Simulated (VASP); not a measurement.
# Zr3AlN4 (Pm-3m) in VASP: a series of runs

The runs below take Zr3AlN4 through relaxation of cell and atoms, with PBE.

Program: VASP 6.6.1. These are calculated values, not measurements. Logs are shortened: lines on timing, memory, paths and dates and some standing lists are left out, and cuts for length are marked.

## (1) The cell of the first run

The structure is cubic, space group Pm-3m (No. 221). The conventional cell has a = 4.680 Å, b = 4.680 Å, c = 4.680 Å, α = 90.00°, β = 90.00°, γ = 90.00°. Within 3.1 Å of Zr (site symmetry 4/mmm) lie 6 N at 2.34 Å. Al (site symmetry m-3m) has 6 N at 2.34 Å within 3.1 Å. Within 3.1 Å of N (site symmetry 4/mmm) lie 4 Zr at 2.34 Å and 2 Al at 2.34 Å. N (site symmetry m-3m) has 6 Zr at 2.34 Å within 3.1 Å.

## (2) Relaxation of cell and atoms, PBE

The input, INCAR:

```
PREC     = Accurate       # precision mode
ENCUT    = 600            # plane-wave cutoff, eV
EDIFF    = 1E-7           # SCF threshold, eV
ISMEAR   = 0              # smearing method
SIGMA    = 0.15           # smearing width, eV
LREAL    = F              # projectors in reciprocal space
LASPH    = T              # aspherical terms in the spheres
NELM     = 120            # most SCF steps
ALGO     = Normal         # electronic algorithm
ISIF     = 3              # what is computed and relaxed
LWAVE    = F              # write WAVECAR
LCHARG   = F              # write CHGCAR
GGA      = PE             # functional
IBRION   = 2              # ionic algorithm
NSW      = 36             # ionic steps
EDIFFG   = -0.08          # ionic threshold
GGA_COMPAT= F            
NELMIN   = 4
```

The input, KPOINTS:

```
Automatic mesh
0
Gamma
  3 3 3
```

The input, POSCAR:

```
Zr3AlN4
1.0
    4.6800000000      0.0000000000      0.0000000000
    0.0000000000      4.6800000000      0.0000000000
    0.0000000000      0.0000000000      4.6800000000
Zr Al N
3 1 4
Direct
    0.5000000000      0.0000000000      0.5000000000
    0.5000000000      0.5000000000      0.0000000000
    0.0000000000      0.5000000000      0.5000000000
    0.0000000000      0.0000000000      0.0000000000
    0.5000000000      0.0000000000      0.0000000000
    0.5000000000      0.5000000000      0.5000000000
    0.0000000000      0.5000000000      0.0000000000
    0.0000000000      0.0000000000      0.5000000000
```

Potentials or basis: VASP PAW PBE potentials, release 64 (Zr_sv, Al, N).

Launch:

```console
$ cat potpaw_PBE.64/Zr_sv/POTCAR potpaw_PBE.64/Al/POTCAR potpaw_PBE.64/N/POTCAR > POTCAR
$ mpirun -np 1 vasp_std > vasp.out
```

OUTCAR:

```text
PREC = Accurate
   ENCUT = 600
   EDIFF = 1E-7
   ISMEAR = 0
   LREAL = F
   LASPH = T
   NELM = 120
   ISIF = 3
   GGA = PE
   IBRION = 2
   NSW = 36
   EDIFFG = -0.08
   NELMIN = 4

 ion  position               nearest neighbor table
   1  0.500  0.000  0.500-   5 2.34   6 2.34   8 2.34   5 2.34   6 2.34   8 2.34   2 3.31   4 3.31
                             2 3.31   2 3.31   3 3.31   3 3.31   2 3.31   3 3.31   4 3.31   4 3.31
   2  0.500  0.500  0.000-   5 2.34   6 2.34   7 2.34   6 2.34   5 2.34   7 2.34   1 3.31   3 3.31
                             1 3.31   1 3.31   4 3.31   3 3.31   1 3.31   3 3.31   4 3.31   4 3.31
   3  0.000  0.500  0.500-   6 2.34   7 2.34   8 2.34   7 2.34   8 2.34   6 2.34   2 3.31   4 3.31
                             1 3.31   1 3.31   4 3.31   2 3.31   4 3.31   1 3.31   2 3.31   4 3.31
   4  0.000  0.000  0.000-   5 2.34   7 2.34   8 2.34   8 2.34   7 2.34   5 2.34   1 3.31   3 3.31
                             1 3.31   2 3.31   3 3.31   2 3.31   3 3.31   1 3.31   2 3.31   3 3.31
   5  0.500  0.000  0.000-   1 2.34   2 2.34   4 2.34   1 2.34   2 2.34   4 2.34
   6  0.500  0.500  0.500-   1 2.34   2 2.34   3 2.34   2 2.34   1 2.34   3 2.34
   7  0.000  0.500  0.000-   2 2.34   3 2.34   4 2.34   3 2.34   4 2.34   2 2.34
   8  0.000  0.000  0.500-   1 2.34   3 2.34   4 2.34   4 2.34   3 2.34   1 2.34

  LATTYP: Found a simple cubic cell.
 ALAT       =     4.6800000000

  Lattice vectors:

 A1 = (   4.6800000000,   0.0000000000,   0.0000000000)
 A2 = (   0.0000000000,   4.6800000000,   0.0000000000)
 A3 = (   0.0000000000,   0.0000000000,   4.6800000000)

Analysis of symmetry for initial positions (statically):
=====================================================================
 Subroutine PRICEL returns:
 Original cell was already a primitive cell.

 Routine SETGRP: Setting up the symmetry group for a
 simple cubic supercell.

 Subroutine GETGRP returns: Found 48 space group operations
 (whereof 48 operations were pure point group operations)
 out of a pool of 48 trial point group operations.

The static configuration has the point symmetry O_h .

Analysis of symmetry for dynamics (positions and initial velocities):
=====================================================================
 Subroutine PRICEL returns:
 Original cell was already a primitive cell.

 Routine SETGRP: Setting up the symmetry group for a
 simple cubic supercell.

 Subroutine GETGRP returns: Found 48 space group operations
 (whereof 48 operations were pure point group operations)
 out of a pool of 48 trial point group operations.

The dynamic configuration has the point symmetry O_h .

 Subroutine INISYM returns: Found 48 space group operations
 (whereof 48 operations are pure point group operations),
 and found     1 'primitive' translations

----------------------------------------------------------------------------------------

                                     Primitive cell

  volume of cell :     102.5032

  direct lattice vectors                    reciprocal lattice vectors
     4.680000000  0.000000000  0.000000000     0.213675214  0.000000000  0.000000000
     0.000000000  4.680000000  0.000000000     0.000000000  0.213675214  0.000000000
     0.000000000  0.000000000  4.680000000     0.000000000  0.000000000  0.213675214

  length of vectors
     4.680000000  4.680000000  4.680000000     0.213675214  0.213675214  0.213675214

  position of ions in fractional coordinates (direct lattice)
     0.500000000  0.000000000  0.500000000
     0.500000000  0.500000000  0.000000000
     0.000000000  0.500000000  0.500000000
     0.000000000  0.000000000  0.000000000
     0.500000000  0.000000000  0.000000000
     0.500000000  0.500000000  0.500000000
     0.000000000  0.500000000  0.000000000
     0.000000000  0.000000000  0.500000000

  ion indices of the primitive-cell ions
   primitive index   ion index
                 1           1
                 2           2
                 3           3
                 4           4
                 5           5
                 6           6
                 7           7
                 8           8

----------------------------------------------------------------------------------------

 KPOINTS: Automatic mesh

Automatic generation of k-mesh.
 Grid dimensions read from file:
 generate k-points for:    3    3    3

 Generating k-lattice:

  Cartesian coordinates                     Fractional coordinates (reciprocal lattice)
     0.071225071  0.000000000  0.000000000     0.333333333  0.000000000  0.000000000
     0.000000000  0.071225071  0.000000000     0.000000000  0.333333333  0.000000000
     0.000000000  0.000000000  0.071225071     0.000000000  0.000000000  0.333333333

  Length of vectors
     0.071225071  0.071225071  0.071225071

  Shift w.r.t. Gamma in fractional coordinates (k-lattice)
     0.000000000  0.000000000  0.000000000

 Subroutine IBZKPT returns following result:
 ===========================================

 Found      4 irreducible k-points:

 Following reciprocal coordinates:
            Coordinates               Weight
  0.000000  0.000000  0.000000      1.000000
  0.333333  0.000000  0.000000      6.000000
  0.333333  0.333333  0.000000     12.000000
  0.333333  0.333333  0.333333      8.000000
   k-points           NKPTS =      4   k-points in BZ     NKDIM =      4   number of bands    NBANDS=     35
   number of dos      NEDOS =    301   number of ions     NIONS =      8
   total plane-waves  NPLWV =  64000
   dimension x,y,z NGX =    40 NGY =   40 NGZ =   40
   dimension x,y,z NGXF=    80 NGYF=   80 NGZF=   80
   ions per type =               3   1   4
   NGX,Y,Z   is equivalent  to a cutoff of  14.21, 14.21, 14.21 a.u.
   NGXF,Y,Z  is equivalent  to a cutoff of  28.42, 28.42, 28.42 a.u.
 SYSTEM =  unknown system
   PREC   = accura    normal or accurate (medium, high low for compatibility)
   ISTART =      0    job   : 0-new  1-cont  2-samecut
   ICHARG =      2    charge: 1-file 2-atom 10-const
   ISPIN  =      1    spin polarized calculation?
   LNONCOLLINEAR =      F non collinear calculations
   LSORBIT =      F    spin-orbit coupling
   LASPH  =      T    aspherical Exc in radial PAW
   ENCUT  =  600.0 eV  44.10 Ry    6.64 a.u.   9.35  9.35  9.35*2*pi/ulx,y,z
   NELM   =    120;   NELMIN=  4; NELMDL= -5     # of ELM steps
   EDIFF  = 0.1E-06   stopping-criterion for ELM
   LREAL  =      F    real-space projection
   EDIFFG = -.8E-01   stopping-criterion for IOM
   NSW    =     36    number of steps for IOM
   IBRION =      2    ionic relax: 0-MD 1-quasi-New 2-CG
   NFREE  =      1    steps in history (QN), initial steepest desc. (CG)
   ISIF   =      3    stress and relaxation
   ISYM   =      2    0-nonsym 1-usesym 2-fastsym
   POTIM  = 0.5000    time-step for ionic-motion
   TEBEG  =    0.0;   TEEND  =   0.0 temperature during run
   PSTRESS=    0.0 pullay stress
   NELECT =      59.0000    total number of electrons
   NUPDOWN=      -1.0000    fix difference up-down
   EMIN   =  10.00;   EMAX   =-10.00  energy-range for DOS
   EFERMI =   0.00;   METHOD = LEGACY
   ISMEAR =     0;   SIGMA  =   0.15  broadening in eV -4-tet -1-fermi 0-gaus
   EFERMI_NEDOS =   21; number of points for ismear=-14 and -15
   IALGO  =     38    algorithm
   IMIX   =      4    mixing-type and parameters
     AMIX     =   0.40;   BMIX     =  1.00
     AMIX_MAG =   1.60;   BMIX_MAG =  1.00
  volume/ion in A,a.u.               =      12.81        86.47
  Fermi-wavevector in a.u.,A,eV,Ry     =   1.361799  2.573427 25.231954  1.854496
  Thomas-Fermi vector in A             =   2.488344
   LORBIT       =      0    0 simple, 1 ext, 2 COOP (PROOUT), +10 PAW based schemes
   GGA     = PE    functional components
   LHFCALC =     F    Hartree Fock is set to
   AEXX    =    0.0000 exact exchange contribution
   IVDW    =     0    specifies the selected vdW correction
   LEPSILON=     F    determine dielectric tensor
   LRPA    =     F    only Hartree local field effects (RPA)
 conjugate gradient relaxation of ions
 non-spin polarized calculation
 Gauss-broadening in eV      SIGMA  =   0.15
  energy-cutoff  :      600.00
  volume of cell :      102.50
 maximum number of plane-waves:      3431
 NGX is ok and might be reduce to    40

--------------------------------------- Ionic step        1  -------------------------------------------

 number of electron      59.0000008 magnetization

 Free energy of the ion-electron system (eV)
  ---------------------------------------------------
  ext. energy  EPLUGINS =         0.00000000
  ---------------------------------------------------
  free energy    TOTEN  =       -72.67201909 eV

  energy without entropy =      -72.60057873  energy(sigma->0) =      -72.63629891

------------------------ aborting loop because EDIFF is reached ----------------------------------------

  FORCE on cell =-STRESS in cart. coord.  units (eV):
  Direction    XX          YY          ZZ          XY          YZ          ZX
  --------------------------------------------------------------------------------------
  -------------------------------------------------------------------------------------
  Total      -11.7436847    -11.7436847    -11.7436847     -0.0000000      0.0000000     -0.0000000
  in kB     -183.5597285   -183.5597285   -183.5597285     -0.0000000      0.0000000     -0.0000000
  external PRESSURE =    -183.5597285 kB  Pullay stress =       0.0000000 kB
[... 69 lines left out ...]
  energy  without entropy=      -72.0892309875  energy(sigma->0) =      -72.11094108

--------------------------------------- Ionic step        3  -------------------------------------------

 number of electron      58.9999996 magnetization

 Free energy of the ion-electron system (eV)
  ---------------------------------------------------
  ext. energy  EPLUGINS =         0.00000000
  ---------------------------------------------------
  free energy    TOTEN  =       -73.26998626 eV

  energy without entropy =      -73.21518882  energy(sigma->0) =      -73.24258754

 E-fermi :  11.5639     XC(G=0): -12.2104

 val. band max:       11.4453185866   @ k =   0.3333   0.3333   0.0000
 cond. band min:      11.6489335163   @ k =   0.3333   0.3333   0.0000
 fundamental gap:      0.2036149297
 Fermi energy:        11.5639251924

 k-point     1 :       0.0000    0.0000    0.0000
  band No.  band energies     occupation
      1     -37.9625      2.00000
      2     -37.8013      2.00000
      3     -37.8013      2.00000
      4     -16.4405      2.00000
      5     -16.4405      2.00000
      6     -16.4405      2.00000
[... 176 lines left out ...]
  FREE ENERGIE OF THE ION-ELECTRON SYSTEM (eV)
  ---------------------------------------------------
  free  energy   TOTEN  =       -73.2699862588 eV

  energy  without entropy=      -73.2151888170  energy(sigma->0) =      -73.24258754

 reached required accuracy - stopping structural energy minimisation
```

Run time: 2.6 min. Hardware: 1 thread of Intel Xeon (Emerald Rapids), shared host; peak memory 0.25 GiB.

What came out:

* Free energy: -73.2700 eV
* Relaxed volume: 11.66 Å³/atom
* Relaxed cell: a = 4.535 Å, b = 4.535 Å, c = 4.535 Å, α = 90.00°, β = 90.00°, γ = 90.00°
* Space group after relaxing (to 0.1 Å): Pm-3m (No. 221)
* Energy gained by relaxing: 74.7 meV/atom
* Ionic steps: 3
* Pressure after relaxing: -0.7 GPa
* Band gap on the k mesh: zero (an odd number of electrons rules out a gap without spin polarisation)

Step by step:
| step | energy change (eV) | largest force (eV/Å) | pressure (GPa) | volume (Å³) |
| --- | --- | --- | --- | --- |
| 1 | 0.0000 | 0.0000 | -18.36 | 102.50 |
| 2 | 0.5394 | 0.0000 | 37.75 | 82.23 |
| 3 | -0.5980 | 0.0000 | -0.66 | 93.26 |

Final structure:
```
CELL_PARAMETERS angstrom
4.53483 0.00000 0.00000
0.00000 4.53483 0.00000
0.00000 0.00000 4.53483
ATOMIC_POSITIONS crystal
Zr 0.50000 0.00000 0.50000
Zr 0.50000 0.50000 0.00000
Zr 0.00000 0.50000 0.50000
Al 0.00000 0.00000 0.00000
N 0.50000 0.00000 0.00000
N 0.50000 0.50000 0.50000
N 0.00000 0.50000 0.00000
N 0.00000 0.00000 0.50000
```

Caveat: the k points lie up to 0.46 Å⁻¹ apart in the final cell, too coarse for converged energies and pressures of a metal; an odd number of electrons without spin polarisation forces a metal; a magnetic or distorted state may lie lower.

## (3) Relaxation of cell and atoms, PBE

This run uses another cell than the first one, of 14.93 Å³/atom.

The input, INCAR:

```
ALGO     = Normal         # electronic algorithm
EDIFF    = 1E-7           # SCF threshold, eV
EDIFFG   = -0.08          # ionic threshold
ENCUT    = 600            # plane-wave cutoff, eV
GGA      = PE             # functional
GGA_COMPAT= False        
IBRION   = 2              # ionic algorithm
ISIF     = 3              # what is computed and relaxed
ISMEAR   = 0              # smearing method
LASPH    = True           # aspherical terms in the spheres
LCHARG   = False          # write CHGCAR
LREAL    = False          # projectors in reciprocal space
LWAVE    = False          # write WAVECAR
NELM     = 120            # most SCF steps
NELMIN   = 4            
NSW      = 36             # ionic steps
PREC     = Accurate       # precision mode
SIGMA    = 0.15           # smearing width, eV
```

The input, KPOINTS:

```
k-points
0
Gamma
  3 3 3
```

The input, POSCAR:

```
Zr3AlN4
1.0
    4.9243045900      0.0000000000      0.0000000000
    0.0000000000      4.9243045900      0.0000000000
    0.0000000000      0.0000000000      4.9243045900
Zr Al N
3 1 4
Direct
    0.0000000000      0.5000000000      0.5000000000
    0.5000000000      0.0000000000      0.5000000000
    0.5000000000      0.5000000000      0.0000000000
    0.0000000000      0.0000000000      0.0000000000
    0.5000000000      0.0000000000      0.0000000000
    0.0000000000      0.5000000000      0.0000000000
    0.0000000000      0.0000000000      0.5000000000
    0.5000000000      0.5000000000      0.5000000000
```

Potentials or basis: VASP PAW PBE potentials, release 64 (Zr_sv, Al, N).

Launch:

```console
$ cat potpaw_PBE.64/Zr_sv/POTCAR potpaw_PBE.64/Al/POTCAR potpaw_PBE.64/N/POTCAR > POTCAR
$ mpirun -np 1 vasp_std > vasp.out
```

Run time: 1.8 min. Hardware: 1 thread of Intel Xeon 8481C, shared host; peak memory 0.25 GiB.

Results (log left out):

```
Free energy                           : -73.2911 eV
Relaxed volume                        : 11.66 Å³/atom
Relaxed cell                          : a = 4.535 Å, b = 4.535 Å, c = 4.535 Å, α = 90.00°, β = 90.00°, γ = 90.00°
Space group after relaxing (to 0.1 Å) : Pm-3m (No. 221)
Energy gained by relaxing             : 424.7 meV/atom
Ionic steps                           : 4
Pressure after relaxing               : -0.6 GPa
Band gap on the k mesh                : zero (an odd number of electrons rules out a gap without spin polarisation)
```

Step by step:
```tsv
step	energy change (eV)	largest force (eV/Å)	pressure (GPa)	volume (Å³)
1	0.0000	0.0000	-32.37	119.41
2	0.5849	0.0000	82.86	74.51
3	-3.3897	0.0000	-2.62	94.08
4	-3.3980	0.0000	-0.65	93.27
```

Final structure:
```xyz
8
Lattice="4.5351 0.0000 0.0000 0.0000 4.5351 0.0000 0.0000 0.0000 4.5351" Properties=species:S:1:pos:R:3 pbc="T T T"
Zr    0.0000    2.2675    2.2675
Zr    2.2675    0.0000    2.2675
Zr    2.2675    2.2675    0.0000
Al    0.0000    0.0000    0.0000
N     2.2675    0.0000    0.0000
N     0.0000    2.2675    0.0000
N     0.0000    0.0000    2.2675
N     2.2675    2.2675    2.2675
```

Levels at points of the mesh, in eV from the Fermi level:
```tsv
k point	band 28	band 29	band 30	band 31	band 32	band 33
(0.00, 0.00, 0.00)	-2.90	-2.63	-2.63	-2.63	-1.46	0.72
```

Caveat: the k points lie up to 0.46 Å⁻¹ apart in the final cell, too coarse for converged energies and pressures of a metal; the volume moved by over 15 % at a fixed basis, so the end points are rough; an odd number of electrons without spin polarisation forces a metal; a magnetic or distorted state may lie lower.

The gap in the log of VASP goes by the Fermi energy; the results here count the filled bands.